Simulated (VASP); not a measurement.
Write the native input for VASP 6.6.1 that does the following.

* Task: single point
* Functional: r2SCAN
* Potentials or basis: VASP PAW PBE potentials, release 64 (Rb_sv, Br)
* Cutoff: 520 eV
* k mesh: 6 × 6 × 6
* Occupations: gaussian, width 0.02 eV
* Spin: no spin polarisation
* Dipole correction: no
* Further INCAR settings: ALGO = Normal; EDIFF = 1e-06; NBANDS = 15

The system is RbBr.

```
Rb Br
1.0
     4.15702    0.00000    0.00000
     0.00000    4.15702    0.00000
     0.00000    0.00000    4.00229
Rb Br
1 1
Direct
  0.00000 0.00000 0.00000
  0.50000 0.50000 0.50000
```

This cell differs from its parent crystal: uniaxial strain along c: -3.0 %.

One way to write it, as run:

POSCAR

```
RbBr
1.0
    4.1570228798      0.0000000000      0.0000000000
    0.0000000000      4.1570228798      0.0000000000
    0.0000000000      0.0000000000      4.0022949810
Rb Br
1 1
Direct
    0.0000000000      0.0000000000      0.0000000000
    0.5000000000      0.5000000000      0.5000000000
```

INCAR.step1

```
PREC = Accurate
ENCUT = 520
ISMEAR = 0
SIGMA = 0.02
LREAL = False
LASPH = True
NELM = 80
NBANDS = 15
GGA = PE
ALGO = Normal
EDIFF = 1E-4
LWAVE = True
LCHARG = False
```

INCAR.step2

```
PREC = Accurate
ENCUT = 520
EDIFF = 1E-6
ISMEAR = 0
SIGMA = 0.02
LREAL = False
LASPH = True
NELM = 80
ALGO = Normal
ISIF = 2
LWAVE = False
LCHARG = False
METAGGA = R2SCAN
LMIXTAU = True
NBANDS = 15
ISTART = 1
```

KPOINTS

```
regular mesh
0
Gamma
  6 6 6
```

Potentials or basis: VASP PAW PBE potentials, release 64 (Rb_sv, Br).

Command:

```bash
$ cat potpaw_PBE.64/Rb_sv/POTCAR potpaw_PBE.64/Br/POTCAR > POTCAR
$ cp INCAR.step1 INCAR
$ mpirun -np 1 vasp_std > vasp.out
$ cp INCAR.step2 INCAR
$ mpirun -np 1 vasp_std > vasp.out
```

It gave:

| Quantity | Value |
| --- | --- |
| Pressure | 0.3 GPa |
| Band gap on the k mesh | 4.75 eV (least direct gap 4.89 eV) |

Caveat: the cell differs from its parent crystal (uniaxial strain along c: -3.0 %); the PAW data sets were made with another functional, which shifts forces and pressure a little.

It took 50 s on 1 thread of Intel(R) Xeon(R) 6975P-C (Granite Rapids), on a shared host, peak memory 0.19 GiB.
